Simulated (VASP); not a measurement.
Here is a VASP 6.6.1 calculation.

File INCAR:

```
ALGO     = Normal         # electronic algorithm
EDIFF    = 1E-6           # SCF threshold, eV
ENCUT    = 500            # plane-wave cutoff, eV
GGA      = PE             # functional
GGA_COMPAT= False        
ISIF     = 2              # what is computed and relaxed
ISMEAR   = -1             # smearing method
ISPIN    = 2              # spin polarisation
LASPH    = True           # aspherical terms in the spheres
LCHARG   = False          # write CHGCAR
LMAXMIX  = 4              # l up to which the mixer works
LORBIT   = 11             # projections on sites
LREAL    = False          # projectors in reciprocal space
LWAVE    = False          # write WAVECAR
MAGMOM   = 1              # initial moments
NBANDS   = 17             # bands
NELM     = 200            # most SCF steps
PREC     = Accurate       # precision mode
SIGMA    = 0.05           # smearing width, eV
```

The input KPOINTS:

```
k-points
0
Gamma
  14 14 14
```

POSCAR

```
Ru
1.0
    2.4770143910      0.0000000000      0.0000000000
    0.0000000000      2.4770143910      0.0000000000
    0.0000000000      0.0000000000      2.4770143910
Ru
1
Direct
    0.0000000000      0.0000000000      0.0000000000
```

Potentials or basis: VASP PAW PBE potentials, release 64 (Ru_pv).

Launch:

```console
$ cat potpaw_PBE.64/Ru_pv/POTCAR > POTCAR
$ mpirun -np 1 vasp_std > vasp.out
```

Problem. Predict the net moment.

Solution. 0.00 μB per cell.

Problem. Estimate the pressure.

Solution. 10.2 GPa.

Problem. Predict the band gap on the k mesh.

Solution. Zero (filled and empty bands overlap).

Caveat: the cell stands under pressure; an empty level that is flat over the whole mesh can mark a ghost state of the potentials, or a narrow d or f band.

Cost: the PBE single point behind this took 32 s of wall time on one MPI rank of Intel Xeon (Emerald Rapids). The machine was shared with other jobs.
